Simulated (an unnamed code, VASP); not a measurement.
## PbI2: VASP beside the unnamed code

```
CELL_PARAMETERS angstrom
4.64434 0.00000 0.00000
-2.32217 4.02211 0.00000
0.00000 0.00000 7.11384
ATOMIC_POSITIONS crystal
Pb 0.00000 0.00000 0.00000
I 0.66667 0.33333 0.73500
I 0.33333 0.66667 0.26500
```

Change from the starting cell: volume scaled by 1.06.

Alike in both runs: task single point; functional PBE; k mesh 7 × 7 × 4; occupations fermi-dirac, width 0.05 eV; no spin polarisation.

|  | VASP | unnamed code |
| --- | --- | --- |
| version | VASP 6.6.1 | unnamed code |
| potentials or method | VASP PAW PBE potentials, release 64 (Pb_d, I), cutoff 500 eV | all-electron LAPW, scalar-relativistic |

```csv
,VASP,unnamed code,unnamed code less VASP
gap on the k mesh at the Fermi level (eV),2.26,2.26,0.000
least direct gap on the mesh (eV),2.26,2.26,0.000
pressure (GPa),0.2,0.2,+0.02
rms of the force components (eV/Å),0.049,0.048,-0.0006
```

Atom by atom the forces differ by 0.001 eV/Å (rms over components). The unnamed code ran all-electron here, and VASP with PAW potentials.

Neither program's run includes spin-orbit coupling.

How long it took:

|  | VASP | unnamed code |
| --- | --- | --- |
| wall time | not given | 12 s |
| run on | 1 core | 2 threads |
| processor | Intel Xeon Platinum 8488C (Sapphire Rapids) | Arm Neoverse V1 |
| launch command | `mpirun -np 1 vasp_std > vasp.out` | `dft run input.yaml --threads 2 --pin off --max-ram 6144MiB --backend cpu --events-out ev --progress --plain --runs-dir out` |

Each time is that of a single run on a host shared with other jobs, which can slow it. A time includes anything else that the run computed. The unnamed code was a development build. These times show the scale of the cost.
